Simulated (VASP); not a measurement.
Here is a VASP 6.6.1 calculation.

File INCAR:

```
ALGO = Normal ; EDIFF = 1E-7
EDIFFG = -0.005 ; ENCUT = 500
GGA = PS ; GGA_COMPAT = False
IBRION = 2 ; ISIF = 3
ISMEAR = -1 ; LASPH = True
LCHARG = False ; LREAL = False
LWAVE = False ; NELM = 120
NELMIN = 4 ; NSW = 60
PREC = Accurate ; SIGMA = 0.05
```

The input KPOINTS:

```
k-points
0
Gamma
  14 14 14
```

POSCAR

```
Sb
1.0
    3.1154964611      0.0000000000      0.0000000000
    0.0000000000      3.1154964611      0.0000000000
    0.0000000000      0.0000000000      3.1154964611
Sb
1
Direct
    0.0000000000      0.0000000000      0.0000000000
```

Potentials or basis: VASP PAW PBE potentials, release 64 (Sb).

Command:

```sh
$ cat potpaw_PBE.64/Sb/POTCAR > POTCAR
$ mpirun -np 1 vasp_std > vasp.out
```

Question: What does it give for the space group after relaxing (to 0.1 Å)?

Answer: Pm-3m (No. 221).

Question: Predict the relaxed cell.

Answer: a = 3.064 Å, b = 3.064 Å, c = 3.064 Å, α = 90.00°, β = 90.00°, γ = 90.00°.

Question: Estimate the band gap on the k mesh.

Answer: Zero (an odd number of electrons rules out a gap without spin polarisation).

Step by step:
```
step  energy change (eV)  largest force (eV/Å)  pressure (GPa)  volume (Å³)
   1              0.0000                0.0000           -2.78        30.24
   2             -0.0096                0.0000            1.74        28.00
   3             -0.0136                0.0000            0.00        28.75
```

Caveat: the PAW data sets were made with another functional, which shifts forces and pressure a little; spin-orbit coupling is left out, which moves the levels of the heavy elements; an odd number of electrons without spin polarisation forces a metal; a magnetic or distorted state may lie lower.

Timing: the PBEsol cell relaxation behind this took 39 s on one MPI rank of Intel Xeon 8259CL. The host was shared with other jobs, which can slow a run.
